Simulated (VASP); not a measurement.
Here is a VASP 6.6.1 calculation.

INCAR

```
SYSTEM = K2Ge
ALGO = All ; EDIFF = 1E-6
ENCUT = 620 ; GGA = PE
GGA_COMPAT = .False. ; ISEARCH = 1
ISIF = 2 ; ISMEAR = 0
KPAR = 4 ; LASPH = .True.
LCHARG = .False. ; LREAL = .False.
LWAVE = .False. ; NBANDS = 23
NELM = 300 ; PREC = Accurate
SIGMA = 0.1
```

The input KPOINTS:

```
k-points
0
Gamma
  6 6 4
  0 0 0
```

The input POSCAR:

```
K2Ge
1.0
    4.7326787300      0.0000000000      0.0000000000
   -2.3663393700      4.0986200100      0.0000000000
    0.0000000000      0.0000000000      4.7468917600
K Ge
2 1
Direct
    0.6666666700      0.3333333300      0.5000000000
    0.3333333300      0.6666666700      0.5000000000
    0.0000000000      0.0000000000      0.0000000000
```

Potentials or basis: VASP PAW PBE potentials, release 64 (K_sv, Ge_d).

Launch:

```sh
$ cat potpaw_PBE.64/K_sv/POTCAR potpaw_PBE.64/Ge_d/POTCAR > POTCAR
$ mpirun -np 4 vasp_std > vasp.out
```

**Question.** What does it give for the band gap on the k mesh?

**Answer.** Zero (bands 16 and 17 overlap by 1.76 eV).

**Question.** Estimate the pressure.

**Answer.** 3.7 GPa.

Stress tensor (GPa, compression positive):
```
 7.74  0.00  0.00
 0.00  7.74  0.00
 0.00  0.00 -4.31
```

Caveat: the stress differs along the axes, from -4 to 8 GPa.

Timing: the PBE single point behind this (3 atoms in its input) took 36 s of wall time on 4 MPI ranks of Intel Xeon Platinum 8259CL (Skylake/Cascade Lake). The host was shared, so the time is rough.
